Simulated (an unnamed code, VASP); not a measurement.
**ZrO2 in VASP and in the unnamed code**

```
Zr O
1.0
     0.00000    2.53500    2.53500
     2.53500    0.00000    2.53500
     2.53500    2.53500    0.00000
Zr O
1 2
Direct
  0.00000 0.00000 0.00000
  0.25000 0.25000 0.25000
  0.75000 0.75000 0.75000
```

Alike in both runs: task single point; functional PBE-based global hybrid with a share of 0.05 of exact exchange; k mesh 4 × 4 × 4; no spin polarisation.

|  | VASP | unnamed code |
| --- | --- | --- |
| version | VASP 6.6.1 | unnamed code |
| potentials or method | VASP PAW PBE potentials, release 64 (Zr_sv, O), cutoff 520 eV | plane waves, PAW |
| occupations | gaussian, width 0.01 eV | fixed |
| valence electrons in the cell | 24 | 24 |

```tsv
	VASP	unnamed code	unnamed code less VASP
gap on the k mesh at the Fermi level (eV)	3.85	3.85	0.000
```

VASP's potentials were made for PBE, not for PBE-based global hybrid.

The k mesh is coarse, so the values compare programs but aren't converged.
